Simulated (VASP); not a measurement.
CmF3, 4 atoms in the cell. Symmetry: Fm-3m, No. 225, cubic system. The conventional cell has a = 5.660 Å, b = 5.660 Å, c = 5.660 Å, α = 90.00°, β = 90.00°, γ = 90.00°. Cm (site symmetry m-3m) has 14 F at 2.45 to 2.83 Å within 3.2 Å. F (site symmetry m-3m) has 8 F at 2.45 Å and 6 Cm at 2.83 Å within 3.2 Å. F (site symmetry -43m) has 4 Cm at 2.45 Å and 10 F at 2.45 to 2.83 Å within 3.2 Å. 

| Property | Result |
| --- | --- |
| Program | VASP 6.6.1 |
| Task | single point |
| Functional | PBEsol |
| Potentials or basis | VASP PAW PBE potentials, release 64 (Cm, F) |
| Cutoff | 520 eV |
| k mesh | 12 × 12 × 12 |
| Occupations | gaussian, width 0.05 eV |
| Spin | collinear spin |
| Starting moments | [7.0, 0.0, 0.0, 0.0] μB |
| Dipole correction | no |
| Further INCAR settings | ALGO = Fast; EDIFF = 1e-06; NBANDS = 32 |

Potentials or basis: VASP PAW PBE potentials, release 64 (Cm, F).

Run with:

```sh
$ cat potpaw_PBE.64/Cm/POTCAR potpaw_PBE.64/F/POTCAR > POTCAR
$ mpirun -np 1 vasp_std > vasp.out
```

Hardware: 1 thread of Intel(R) Xeon(R) Platinum 8559C (Emerald Rapids), with other jobs on the host.

Estimate the wall time of this run.

It took 3.4 min on 1 thread of Intel(R) Xeon(R) Platinum 8559C (Emerald Rapids), with other jobs on the host, peak memory 0.31 GiB. Counts: scf iterations 20, k points 72.
